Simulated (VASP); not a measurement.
# MgO2 (I4/mcm) in VASP: notebook

MgO2 is run at these levels: PBE; tasks: single point.

Everything below comes from runs of VASP 6.6.1. Logs are shortened: lines on timing, memory, paths and dates and some standing lists are left out, and cuts for length are marked.

### Step 1. The cell of the first run

Symmetry: I4/mcm, No. 140, tetragonal system. The conventional cell has a = 4.019 Å, b = 4.019 Å, c = 4.761 Å, α = 90.00°, β = 90.00°, γ = 90.00°. Within 2.6 Å of Mg (site symmetry 422) lie 8 O at 1.99 Å and 2 Mg at 2.38 Å. O (site symmetry m2m) has 1 O at 1.41 Å within 1.9 Å.

### Step 2. Single point, PBE

The input, INCAR:

```
  PREC = Accurate
  ENCUT = 840
  EDIFF = 1E-6
  ISMEAR = 0
  SIGMA = 0.01
  LREAL = F
  LASPH = T
  NELM = 120
  ALGO = Normal
  ISIF = 2
  LWAVE = F
  LCHARG = F
  GGA = PE
  NBANDS = 31
  GGA_COMPAT = F
```

The input, KPOINTS:

```
regular mesh
0
Gamma
  8 8 8
```

The input, POSCAR:

```
MgO2
1.0
   -2.0093454498      2.0093454498      2.3806692627
    2.0093454498     -2.0093454498      2.3806692627
    2.0093454498      2.0093454498     -2.3806692627
Mg O
2 4
Direct
    0.2500000000      0.2500000000      0.0000000000
    0.7500000000      0.7500000000      0.0000000000
    0.1239212499      0.6239212499      0.7478424999
    0.6239212499      0.8760787501      0.5000000000
    0.8760787501      0.3760787501      0.2521575001
    0.3760787501      0.1239212499      0.5000000000
```

Potentials or basis: VASP PAW PBE potentials, release 64 (Mg_sv, O).

The run is started by

```bash
$ cat potpaw_PBE.64/Mg_sv/POTCAR potpaw_PBE.64/O/POTCAR > POTCAR
$ mpirun -np 1 vasp_std > vasp.out
```

OUTCAR:

```text
PREC = Accurate
   ENCUT = 840
   EDIFF = 1E-6
   ISMEAR = 0
   LREAL = F
   LASPH = T
   NELM = 120
   ISIF = 2
   GGA = PE

 ion  position               nearest neighbor table
   1  0.250  0.250  0.000-   3 1.99   5 1.99   4 1.99   6 1.99   6 1.99   4 1.99   3 1.99   5 1.99

   2  0.750  0.750  0.000-   3 1.99   5 1.99   4 1.99   6 1.99   4 1.99   6 1.99   5 1.99   3 1.99

   3  0.124  0.624  0.748-   5 1.41   2 1.99   1 1.99   1 1.99   2 1.99
   4  0.624  0.876  0.500-   6 1.41   2 1.99   1 1.99   2 1.99   1 1.99
   5  0.876  0.376  0.252-   3 1.41   2 1.99   1 1.99   2 1.99   1 1.99
   6  0.376  0.124  0.500-   4 1.41   1 1.99   2 1.99   1 1.99   2 1.99

  LATTYP: Found a body centered tetragonal cell.
 ALAT       =     4.0186908996
 C/A-ratio  =     1.1847983944

  Lattice vectors:

 A1 = (  -2.0093454498,   2.0093454498,   2.3806692627)
 A2 = (   2.0093454498,  -2.0093454498,   2.3806692627)
 A3 = (   2.0093454498,   2.0093454498,  -2.3806692627)

Analysis of symmetry for initial positions (statically):
=====================================================================
 Subroutine PRICEL returns:
 Original cell was already a primitive cell.

 Routine SETGRP: Setting up the symmetry group for a
 body centered tetragonal supercell.

 Subroutine GETGRP returns: Found 16 space group operations
 (whereof  8 operations were pure point group operations)
 out of a pool of 16 trial point group operations.

The static configuration has the point symmetry C_4h.
 The point group associated with its full space group is D_4h.

Analysis of symmetry for dynamics (positions and initial velocities):
=====================================================================
 Subroutine PRICEL returns:
 Original cell was already a primitive cell.

 Routine SETGRP: Setting up the symmetry group for a
 body centered tetragonal supercell.

 Subroutine GETGRP returns: Found 16 space group operations
 (whereof  8 operations were pure point group operations)
 out of a pool of 16 trial point group operations.

The dynamic configuration has the point symmetry C_4h.
 The point group associated with its full space group is D_4h.

 Subroutine INISYM returns: Found 16 space group operations
 (whereof  8 operations are pure point group operations),
 and found     1 'primitive' translations

----------------------------------------------------------------------------------------

                                     Primitive cell

  volume of cell :      38.4475

  direct lattice vectors                    reciprocal lattice vectors
    -2.009345450  2.009345450  2.380669263     0.000000000  0.248837252  0.210024974
     2.009345450 -2.009345450  2.380669263     0.248837252  0.000000000  0.210024974
     2.009345450  2.009345450 -2.380669263     0.248837252  0.248837252  0.000000000

  length of vectors
     3.707091098  3.707091098  3.707091098     0.325623199  0.325623199  0.351909017

  position of ions in fractional coordinates (direct lattice)
     0.250000000  0.250000000  0.000000000
     0.750000000  0.750000000  0.000000000
     0.123921250  0.623921250  0.747842500
     0.623921250  0.876078750  0.500000000
     0.876078750  0.376078750  0.252157500
     0.376078750  0.123921250  0.500000000

  ion indices of the primitive-cell ions
   primitive index   ion index
                 1           1
                 2           2
                 3           3
                 4           4
                 5           5
                 6           6

----------------------------------------------------------------------------------------

 KPOINTS: regular mesh

Automatic generation of k-mesh.
 Grid dimensions read from file:
 generate k-points for:    8    8    8

 Generating k-lattice:

  Cartesian coordinates                     Fractional coordinates (reciprocal lattice)
     0.000000000  0.031104656  0.026253122     0.125000000  0.000000000 -0.000000000
     0.031104656  0.000000000  0.026253122     0.000000000  0.125000000 -0.000000000
     0.031104656  0.031104656  0.000000000     0.000000000  0.000000000  0.125000000

  Length of vectors
     0.040702900  0.040702900  0.043988627

  Shift w.r.t. Gamma in fractional coordinates (k-lattice)
     0.000000000  0.000000000  0.000000000

 Subroutine IBZKPT returns following result:
 ===========================================

 Found     59 irreducible k-points:

 Following reciprocal coordinates:
            Coordinates               Weight
  0.000000  0.000000  0.000000      1.000000
  0.125000  0.000000  0.000000      8.000000
  0.250000  0.000000  0.000000      8.000000
  0.375000  0.000000  0.000000      8.000000
  0.500000  0.000000  0.000000      4.000000
  0.125000  0.125000  0.000000      8.000000
[... 16 lines left out ...]
  0.250000  0.125000  0.125000     16.000000
  0.375000  0.125000  0.125000      8.000000
 [... further k-points ...]
   k-points           NKPTS =     59   k-points in BZ     NKDIM =     59   number of bands    NBANDS=     31
   number of dos      NEDOS =    301   number of ions     NIONS =      6
   total plane-waves  NPLWV =  46656
   dimension x,y,z NGX =    36 NGY =   36 NGZ =   36
   dimension x,y,z NGXF=    72 NGYF=   72 NGZF=   72
   ions per type =               2   4
   NGX,Y,Z   is equivalent  to a cutoff of  16.14, 16.14, 16.14 a.u.
   NGXF,Y,Z  is equivalent  to a cutoff of  32.29, 32.29, 32.29 a.u.
 SYSTEM =  unknown system
   PREC   = accura    normal or accurate (medium, high low for compatibility)
   ISTART =      0    job   : 0-new  1-cont  2-samecut
   ICHARG =      2    charge: 1-file 2-atom 10-const
   ISPIN  =      1    spin polarized calculation?
   LNONCOLLINEAR =      F non collinear calculations
   LSORBIT =      F    spin-orbit coupling
   LASPH  =      T    aspherical Exc in radial PAW
   ENCUT  =  840.0 eV  61.74 Ry    7.86 a.u.   8.76  8.76  8.76*2*pi/ulx,y,z
   NELM   =    120;   NELMIN=  2; NELMDL= -5     # of ELM steps
   EDIFF  = 0.1E-05   stopping-criterion for ELM
   LREAL  =      F    real-space projection
   EDIFFG = 0.1E-04   stopping-criterion for IOM
   NSW    =      0    number of steps for IOM
   IBRION =     -1    ionic relax: 0-MD 1-quasi-New 2-CG
   NFREE  =      0    steps in history (QN), initial steepest desc. (CG)
   ISIF   =      2    stress and relaxation
   ISYM   =      2    0-nonsym 1-usesym 2-fastsym
   POTIM  = 0.5000    time-step for ionic-motion
   TEBEG  =    0.0;   TEEND  =   0.0 temperature during run
   PSTRESS=    0.0 pullay stress
   NELECT =      44.0000    total number of electrons
   NUPDOWN=      -1.0000    fix difference up-down
   EMIN   =  10.00;   EMAX   =-10.00  energy-range for DOS
   EFERMI =   0.00;   METHOD = LEGACY
   ISMEAR =     0;   SIGMA  =   0.01  broadening in eV -4-tet -1-fermi 0-gaus
   EFERMI_NEDOS =   21; number of points for ismear=-14 and -15
   IALGO  =     38    algorithm
   IMIX   =      4    mixing-type and parameters
     AMIX     =   0.40;   BMIX     =  1.00
     AMIX_MAG =   1.60;   BMIX_MAG =  1.00
  volume/ion in A,a.u.               =       6.41        43.24
  Fermi-wavevector in a.u.,A,eV,Ry     =   1.712391  3.235950 39.896137  2.932283
  Thomas-Fermi vector in A             =   2.790329
   LORBIT       =      0    0 simple, 1 ext, 2 COOP (PROOUT), +10 PAW based schemes
   GGA     = PE    functional components
   LHFCALC =     F    Hartree Fock is set to
   AEXX    =    0.0000 exact exchange contribution
   IVDW    =     0    specifies the selected vdW correction
   LEPSILON=     F    determine dielectric tensor
   LRPA    =     F    only Hartree local field effects (RPA)
 non-spin polarized calculation
 Gauss-broadening in eV      SIGMA  =   0.01
  energy-cutoff  :      840.00
  volume of cell :       38.45
 maximum number of plane-waves:      2150
   NGX = 17   NGY = 17   NGZ = 17

 number of electron      44.0000011 magnetization

 Free energy of the ion-electron system (eV)
  ---------------------------------------------------
  ext. energy  EPLUGINS =         0.00000000
  ---------------------------------------------------
  free energy    TOTEN  =       -28.36936396 eV

  energy without entropy =      -28.36936396  energy(sigma->0) =      -28.36936396

 E-fermi :   8.4166     XC(G=0): -13.2866

 val. band max:        8.1801229161   @ k =   0.5000   0.5000   0.5000
 cond. band min:      11.9289073220   @ k =  -0.2500   0.2500   0.0000
 fundamental gap:      3.7487844059
 Fermi energy:         8.4166297366

 k-point     1 :       0.0000    0.0000    0.0000
  band No.  band energies     occupation
      1     -65.9642      2.00000
      2     -65.9046      2.00000
      3     -32.9522      2.00000
      4     -32.6896      2.00000
      5     -32.6896      2.00000
      6     -32.6755      2.00000
[... 23 lines left out ...]
     30      23.2517      0.00000
     31      24.5128      0.00000

 k-point     2 :       0.1250    0.0000    0.0000
  band No.  band energies     occupation
      1     -65.9618      2.00000
      2     -65.9070      2.00000
      3     -32.9408      2.00000
      4     -32.6902      2.00000
      5     -32.6898      2.00000
      6     -32.6778      2.00000
[... 23 lines left out ...]
     30      23.1569      0.00000
     31      24.3310      0.00000

 k-point     3 :       0.2500    0.0000    0.0000
  band No.  band energies     occupation
      1     -65.9553      2.00000
      2     -65.9132      2.00000
      3     -32.9075      2.00000
      4     -32.6915      2.00000
      5     -32.6901      2.00000
      6     -32.6848      2.00000
[... 23 lines left out ...]
     30      23.1698      0.00000
     31      24.4312      0.00000

 k-point     4 :       0.3750    0.0000    0.0000
  band No.  band energies     occupation
      1     -65.9455      2.00000
      2     -65.9226      2.00000
      3     -32.8565      2.00000
      4     -32.7294      2.00000
      5     -32.6923      2.00000
      6     -32.6896      2.00000
[... 23 lines left out ...]
     30      22.5811      0.00000
     31      25.0341      0.00000

 k-point     5 :       0.5000    0.0000    0.0000
  band No.  band energies     occupation
      1     -65.9341      2.00000
      2     -65.9341      2.00000
      3     -32.7943      2.00000
      4     -32.7943      2.00000
      5     -32.6912      2.00000
      6     -32.6912      2.00000
[... 23 lines left out ...]
     30      21.7349      0.00000
     31      25.8981      0.00000
[... 542 lines left out ...]
     30      22.6591      0.00000
     31      25.8029      0.00000

 k-point    22 :       0.1250    0.1250    0.1250
  band No.  band energies     occupation
      1     -65.9540      2.00000
      2     -65.9144      2.00000
      3     -32.9115      2.00000
      4     -32.7195      2.00000
      5     -32.7062      2.00000
      6     -32.6666      2.00000
[... 23 lines left out ...]
     30      23.1256      0.00000
     31      25.4011      0.00000

 k-point    23 :       0.2500    0.1250    0.1250
  band No.  band energies     occupation
      1     -65.9448      2.00000
      2     -65.9233      2.00000
      3     -32.8580      2.00000
      4     -32.7324      2.00000
      5     -32.7202      2.00000
      6     -32.7175      2.00000
[... 23 lines left out ...]
     30      22.4753      0.00000
     31      25.5848      0.00000

 k-point    24 :       0.3750    0.1250    0.1250
  band No.  band energies     occupation
      1     -65.9340      2.00000
      2     -65.9340      2.00000
      3     -32.7934      2.00000
      4     -32.7934      2.00000
      5     -32.7251      2.00000
      6     -32.7251      2.00000
[... 23 lines left out ...]
     30      21.4572      0.00000
     31      26.2449      0.00000

 [... further k-points ...]

------------------------ aborting loop because EDIFF is reached ----------------------------------------

  FORCE on cell =-STRESS in cart. coord.  units (eV):
  Direction    XX          YY          ZZ          XY          YZ          ZX
  --------------------------------------------------------------------------------------
  -------------------------------------------------------------------------------------
  Total       22.8049803     22.8049803     22.5555415      0.0000000     -0.0000000      0.0000000
  in kB      950.3246911    950.3246911    939.9301259      0.0000000     -0.0000000      0.0000000
  external PRESSURE =     946.8598360 kB  Pullay stress =       0.0000000 kB

 VOLUME and BASIS-vectors are now :
 -----------------------------------------------------------------------------
  energy-cutoff  :      840.00
  volume of cell :       38.45
      direct lattice vectors                 reciprocal lattice vectors
    -2.009345450  2.009345450  2.380669263     0.000000000  0.248837252  0.210024974
     2.009345450 -2.009345450  2.380669263     0.248837252  0.000000000  0.210024974
     2.009345450  2.009345450 -2.380669263     0.248837252  0.248837252  0.000000000

 POSITION                                       TOTAL-FORCE (eV/Angst)
 -----------------------------------------------------------------------------------
      0.00000      0.00000      1.19033        -0.000000      0.000000      0.000000
      0.00000      0.00000      3.57100        -0.000000      0.000000      0.000000
      2.50735      0.49800     -0.00000         0.111369      0.111369      0.000000
      1.51134      0.49800      2.38067        -0.111369      0.111369      0.000000
     -0.49800      1.51134      2.38067        -0.111369     -0.111369     -0.000000
      0.49800      1.51134      0.00000         0.111369     -0.111369      0.000000
 -----------------------------------------------------------------------------------
    total drift:                                0.000000     -0.000000      0.000000

  FREE ENERGIE OF THE ION-ELECTRON SYSTEM (eV)
  ---------------------------------------------------
  free  energy   TOTEN  =       -28.3693639621 eV

  energy  without entropy=      -28.3693639621  energy(sigma->0) =      -28.36936396
```

Run time: 98 s. Hardware: 1 thread of Intel Xeon Platinum 8259CL at 2.50GHz (Skylake/Cascade Lake), shared host; peak memory 0.26 GiB.

Results:

```yaml
Free_energy: -28.3694 eV
Pressure: 94.7 GPa
Largest_force: 0.157 eV/Å
Band_gap_on_the_k_mesh: 3.75 eV (least direct gap 4.72 eV)
```

Forces on the atoms (eV/Å):
```
Mg   0.000  0.000  0.000
Mg   0.000  0.000  0.000
O    0.111  0.111  0.000
O   -0.111  0.111  0.000
O   -0.111 -0.111  0.000
O    0.111 -0.111  0.000
```

Stress tensor (GPa, compression positive):
```
95.03  0.00  0.00
 0.00 95.03  0.00
 0.00  0.00 93.99
```

Levels at points of the mesh, in eV from the valence-band top:
```tsv
k point	band 20	band 21	band 22	band 23	band 24	band 25
(0.00, 0.00, 0.00)	-3.79	-3.79	-0.51	5.17	5.17	8.14
(0.50, 0.00, 0.00)	-2.79	-2.34	-2.34	3.87	3.87	10.94
(0.50, 0.50, 0.00)	-2.79	-2.51	-1.60	4.51	4.92	10.50
(0.50, 0.50, 0.50)	-1.63	-1.63	0.00	4.93	4.93	12.14
```

Caveat: the cell stands under pressure. A k mesh can miss the band edges.

### Step 3. Single point, PBE

The input, INCAR:

```
SYSTEM = MgO2
  PREC = Accurate
  ENCUT = 840
  EDIFF = 1E-6
  ISMEAR = 0
  SIGMA = 0.02
  LREAL = .False.
  LASPH = .True.
  NELM = 120
  ALGO = Normal
  ISIF = 2
  LWAVE = .False.
  LCHARG = .False.
  GGA = PE
  NBANDS = 31
  GGA_COMPAT = .False.
```

The input, KPOINTS:

```
regular mesh
0
Gamma
  8 8 8
  0 0 0
```

POSCAR is that of step 2.

Potentials or basis: VASP PAW PBE potentials, release 64 (Mg_sv, O).

The run is started by

```bash
$ cat potpaw_PBE.64/Mg_sv/POTCAR potpaw_PBE.64/O/POTCAR > POTCAR
$ mpirun -np 1 vasp_std > vasp.out
```

It took 1.9 min on 1 thread of AMD EPYC 7R43 (Zen 3), shared host; peak memory 0.22 GiB.

It converged, with:

```
Free energy            : -28.3694 eV
Pressure               : 94.7 GPa
Largest force          : 0.157 eV/Å
Band gap on the k mesh : 3.75 eV (least direct gap 4.72 eV)
```

Forces in eV/Å, atoms in the order of the input:
```
Mg   0.000  0.000  0.000
Mg   0.000  0.000  0.000
O    0.111  0.111  0.000
O   -0.111  0.111  0.000
O   -0.111 -0.111  0.000
O    0.111 -0.111  0.000
```

Stress tensor (GPa, compression positive):
```
95.03  0.00  0.00
 0.00 95.03  0.00
 0.00  0.00 93.99
```

Levels at points of the mesh, in eV from the valence-band top:
```
           k point  band 19  band 20  band 21  band 22  band 23  band 24  band 25  band 26
(0.00, 0.00, 0.00)    -4.72    -3.79    -3.79    -0.51     5.17     5.17     8.14    11.48
(0.50, 0.00, 0.00)    -2.79    -2.79    -2.34    -2.34     3.87     3.87    10.94    10.94
(0.50, 0.50, 0.00)    -4.37    -2.79    -2.51    -1.60     4.51     4.92    10.50    10.59
(0.50, 0.50, 0.50)    -4.12    -1.63    -1.63     0.00     4.93     4.93    12.14    12.84
```

Caveat: the cell stands under pressure.
